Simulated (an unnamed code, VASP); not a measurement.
One calculation of LaAl2N3, two programs

```
La N Al
1.0
    -1.72034    1.72034    6.37197
     1.72034   -1.72034    6.37197
     1.72034    1.72034   -6.37197
La N Al
1 3 2
Direct
  0.00000 0.00000 0.00000
  0.81646 0.81646 0.00000
  0.18354 0.18354 0.00000
  0.50000 0.50000 0.00000
  0.32840 0.32840 0.00000
  0.67160 0.67160 0.00000
```

Alike in both runs: task single point; functional PBE; k mesh 8 × 8 × 8; occupations fermi-dirac, width 0.02 eV; no spin polarisation.

```csv
,VASP,unnamed code
version,VASP 6.6.1,unnamed code
potentials or method,"VASP PAW PBE potentials, release 64 (La, N, Al)","plane waves, PAW"
plane-wave cutoff (eV),520,420
valence electrons in the cell,32,32
```

```tsv
	VASP	unnamed code	unnamed code less VASP
pressure (GPa)	4.9	5.2	+0.23
rms of the force components (eV/Å)	0.084	0.078	-0.0067
```

Spin-orbit coupling is off throughout.

Cost of the runs:

|  | VASP | unnamed code |
| --- | --- | --- |
| wall time | not given | 2.4 s |
| run on | 1 core | 2 threads |
| processor | Intel Xeon 6975P-C (Granite Rapids) | Arm Neoverse V2 |
| launch command | `mpirun -np 1 vasp_std > vasp.out` | `dft run input.yaml --threads 2 --pin off --max-ram 3686MiB --backend cpu --events-out ev --progress --plain --runs-dir out` |

Each run was timed once on a host shared with other jobs, which can slow it. A time includes anything else that the run computed. The unnamed code was a development build.
